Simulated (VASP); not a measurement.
# Ni (Fm-3m) in VASP: notebook

The runs below take Ni through single point, with PBE.

Everything below comes from runs of VASP 6.6.1. Logs are shortened: lines on timing, memory, paths and dates and some standing lists are left out, and cuts for length are marked.

### Step 1. The cell of the first run

It takes space group Fm-3m (No. 225, cubic). Conventional cell: a = 3.654 Å, b = 3.654 Å, c = 3.654 Å, α = 90.00°, β = 90.00°, γ = 90.00°. Ni (site symmetry m-3m) has 12 Ni at 2.58 Å within 3.4 Å.

### Step 2. Single point, PBE, collinear spin, ferromagnetic start (12.19 Å³/atom)

INCAR

```
  PREC = Accurate
  ENCUT = 520
  EDIFF = 1E-7
  ISMEAR = 0
  SIGMA = 0.15
  LREAL = False
  LASPH = True
  NELM = 150
  ALGO = Normal
  ISIF = 2
  LWAVE = False
  LCHARG = False
  ISPIN = 2
  MAGMOM = 0.625
  LORBIT = 11
  NUPDOWN = 0.625
  LMAXMIX = 4
  GGA = PE
  NBANDS = 15
```

KPOINTS

```
Automatic mesh
0
Gamma
  24 24 24
```

POSCAR

```
Ni
1.0
    0.0000000000      1.8268605533      1.8268605533
    1.8268605533      0.0000000000      1.8268605533
    1.8268605533      1.8268605533      0.0000000000
Ni
1
Direct
    0.0000000000      0.0000000000      0.0000000000
```

Potentials or basis: VASP PAW PBE potentials, release 64 (Ni).

Launch:

```console
cat potpaw_PBE.64/Ni/POTCAR > POTCAR
mpirun -np 1 vasp_std > vasp.out
```

OUTCAR:

```text
PREC = Accurate
   ENCUT = 520
   EDIFF = 1E-7
   ISMEAR = 0
   LREAL = False
   LASPH = True
   NELM = 150
   ISIF = 2
   ISPIN = 2
   LORBIT = 11
   NUPDOWN = 0.625
   GGA = PE

 ion  position               nearest neighbor table
   1  0.000  0.000  0.000-

  LATTYP: Found a face centered cubic cell.
 ALAT       =     3.6537211066

  Lattice vectors:

 A1 = (   0.0000000000,   1.8268605533,   1.8268605533)
 A2 = (   1.8268605533,   0.0000000000,   1.8268605533)
 A3 = (   1.8268605533,   1.8268605533,   0.0000000000)

Analysis of symmetry for initial positions (statically):
=====================================================================
 Subroutine PRICEL returns:
 Original cell was already a primitive cell.

 Routine SETGRP: Setting up the symmetry group for a
 face centered cubic supercell.

 Subroutine GETGRP returns: Found 48 space group operations
 (whereof 48 operations were pure point group operations)
 out of a pool of 48 trial point group operations.

The static configuration has the point symmetry O_h .

Analysis of symmetry for dynamics (positions and initial velocities):
=====================================================================
 Subroutine PRICEL returns:
 Original cell was already a primitive cell.

 Routine SETGRP: Setting up the symmetry group for a
 face centered cubic supercell.

 Subroutine GETGRP returns: Found 48 space group operations
 (whereof 48 operations were pure point group operations)
 out of a pool of 48 trial point group operations.

The dynamic configuration has the point symmetry O_h .

Analysis of structural, dynamic, and magnetic symmetry:
=====================================================================
 Subroutine PRICEL returns:
 Original cell was already a primitive cell.

 Routine SETGRP: Setting up the symmetry group for a
 face centered cubic supercell.

 Subroutine GETGRP returns: Found 48 space group operations
 (whereof 48 operations were pure point group operations)
 out of a pool of 48 trial point group operations.

The overall configuration has the point symmetry O_h .

 Subroutine INISYM returns: Found 48 space group operations
 (whereof 48 operations are pure point group operations),
 and found     1 'primitive' translations

----------------------------------------------------------------------------------------

                                     Primitive cell

  volume of cell :      12.1940

  direct lattice vectors                    reciprocal lattice vectors
     0.000000000  1.826860553  1.826860553    -0.273693577  0.273693577  0.273693577
     1.826860553  0.000000000  1.826860553     0.273693577 -0.273693577  0.273693577
     1.826860553  1.826860553  0.000000000     0.273693577  0.273693577 -0.273693577

  length of vectors
     2.583570971  2.583570971  2.583570971     0.474051182  0.474051182  0.474051182

[... 124 lines left out ...]
  free energy    TOTEN  =        -5.40370192 eV

  energy without entropy =       -5.38099436  energy(sigma->0) =       -5.39234814

 E-fermi :   7.8628     XC(G=0): -12.5954

 val. band max:        7.8622784128   @ k =  -0.4583   0.3750   0.1667
 cond. band min:       7.7973946232   @ k =   0.4583   0.0833   0.0417
 fundamental gap:     -0.0648837896
 Fermi energy:         7.7858534189

 spin component 1

 k-point     1 :       0.0000    0.0000    0.0000
  band No.  band energies     occupation
      1      -0.3822      1.00000
      2       5.6945      1.00000
      3       5.6945      1.00000
      4       5.6945      1.00000
      5       6.7028      1.00000
      6       6.7028      1.00000
      7      30.6104      0.00000
      8      33.5940      0.00000
      9      33.5940      0.00000
     10      33.5940      0.00000
     11      36.2476      0.00000
     12      36.2476      0.00000
     13      36.2476      0.00000
     14      39.4123      0.00000
[... 403 lines left out ...]
      4       6.7813      1.00000
      5       7.2290      1.00000
      6       7.7239      0.72036
      7      13.5447      0.00000
      8      28.9043      0.00000
      9      29.8058      0.00000
     10      30.4151      0.00000
     11      34.1968      0.00000
     12      34.5864      0.00000
     13      39.2062      0.00000
     14      48.5327      0.00000
     15      50.7888      0.00000

 [... further k-points ...]

 spin component 2

 k-point     1 :       0.0000    0.0000    0.0000
  band No.  band energies     occupation
      1      -0.4340      1.00000
      2       6.4532      1.00000
      3       6.4532      1.00000
      4       6.4532      1.00000
      5       7.2863      1.00000
      6       7.2863      1.00000
      7      30.4169      0.00000
      8      33.5785      0.00000
      9      33.5785      0.00000
     10      33.5785      0.00000
     11      36.3245      0.00000
     12      36.3245      0.00000
     13      36.3245      0.00000
     14      39.2684      0.00000
[... 403 lines left out ...]
      4       7.1071      1.00000
      5       7.9786      0.13733
      6       8.1839      0.00123
      7      13.8802      0.00000
      8      28.7589      0.00000
      9      29.8747      0.00000
     10      30.4908      0.00000
     11      34.1953      0.00000
     12      34.6069      0.00000
     13      39.2920      0.00000
     14      48.5876      0.00000
     15      50.8253      0.00000

 [... further k-points ...]

------------------------ aborting loop because EDIFF is reached ----------------------------------------

  FORCE on cell =-STRESS in cart. coord.  units (eV):
  Direction    XX          YY          ZZ          XY          YZ          ZX
  --------------------------------------------------------------------------------------
  -------------------------------------------------------------------------------------
  Total       -1.2739516     -1.2739516     -1.2739516     -0.0000000      0.0000000     -0.0000000
  in kB     -167.3853027   -167.3853027   -167.3853027     -0.0000000      0.0000000     -0.0000000
  external PRESSURE =    -167.3853027 kB  Pullay stress =       0.0000000 kB

 VOLUME and BASIS-vectors are now :
 -----------------------------------------------------------------------------
  energy-cutoff  :      520.00
  volume of cell :       12.19
      direct lattice vectors                 reciprocal lattice vectors
     0.000000000  1.826860553  1.826860553    -0.273693577  0.273693577  0.273693577
     1.826860553  0.000000000  1.826860553     0.273693577 -0.273693577  0.273693577
     1.826860553  1.826860553  0.000000000     0.273693577  0.273693577 -0.273693577

 POSITION                                       TOTAL-FORCE (eV/Angst)
 -----------------------------------------------------------------------------------
      0.00000      0.00000      0.00000        -0.000000     -0.000000      0.000000
 -----------------------------------------------------------------------------------
    total drift:                                0.000000      0.000000      0.000000

  FREE ENERGIE OF THE ION-ELECTRON SYSTEM (eV)
  ---------------------------------------------------
  free  energy   TOTEN  =        -5.4037019191 eV

  energy  without entropy=       -5.3809943615  energy(sigma->0) =       -5.39234814

 total charge

# of ion       s       p       d       tot
------------------------------------------
    1        0.452   0.404   8.275   9.131

 magnetization (x)

# of ion       s       p       d       tot
------------------------------------------
    1       -0.007  -0.025   0.681   0.649
```

stdout:

```text
POSCAR found type information on POSCAR Ni
 POSCAR found :  1 types and       1 ions
 scaLAPACK will be used
 LDA part: xc-table for (Slater+PW92), standard interpolation
 POSCAR, INCAR and KPOINTS ok, starting setup
 FFT: planning ... GRIDC
 FFT: planning ... GRID_SOFT
 FFT: planning ... GRID
 WAVECAR not read
 entering main loop
```

Run time: 59 s. Hardware: 1 thread of Intel Xeon 6975P-C (Granite Rapids), shared host; peak memory 0.22 GiB.

What came out:

```
Free energy                                           : -5.4037 eV
Pressure                                              : -16.7 GPa
Net moment                                            : 0.62 μB per cell
Site moments                                          : Ni +0.65 μB
Valence electrons inside the program's atomic spheres : Ni 9.13
```

Caveat: the cell stands under tension; the total moment is fixed, so each spin has its own Fermi level and the state may be an excited one.

### Step 3. Single point, PBE, collinear spin, ferromagnetic start (12.85 Å³/atom)

This run uses another cell than the first one, of 12.85 Å³/atom.

INCAR

```
SYSTEM = Ni
ALGO = Normal ; EDIFF = 1E-6
ENCUT = 520 ; GGA = PE
ISIF = 2 ; ISMEAR = 0
ISPIN = 2 ; LASPH = .TRUE.
LCHARG = .FALSE. ; LMAXMIX = 4
LORBIT = 11 ; LREAL = .FALSE.
LWAVE = .FALSE. ; MAGMOM = 0.75
NBANDS = 15 ; NELM = 150
NUPDOWN = 0.75 ; PREC = Accurate
SIGMA = 0.15
```

KPOINTS

```
k-points
0
G
  24 24 24
  0 0 0
```

POSCAR

```
Ni
1.0
    0.0000000000      1.8589052023      1.8589052023
    1.8589052023      0.0000000000      1.8589052023
    1.8589052023      1.8589052023      0.0000000000
Ni
1
Direct
    0.0000000000      0.0000000000      0.0000000000
```

Potentials or basis: VASP PAW PBE potentials, release 64 (Ni).

Launch:

```console
cat potpaw_PBE.64/Ni/POTCAR > POTCAR
mpirun -np 1 vasp_std > vasp.out
```

Wall time 58 s (1 thread of Intel Xeon 6975P-C (Granite Rapids), shared host); peak memory 0.23 GiB.

Results (log left out):

| Item | Value |
| --- | --- |
| Free energy | -5.3228 eV |
| Pressure | -21.0 GPa |
| Net moment | 0.75 μB per cell |
| Site moments | Ni +0.77 μB |
| Valence electrons inside the program's atomic spheres | Ni 9.06 |

Caveat: the cell stands under tension; the total moment is fixed, so each spin has its own Fermi level and the state may be an excited one.
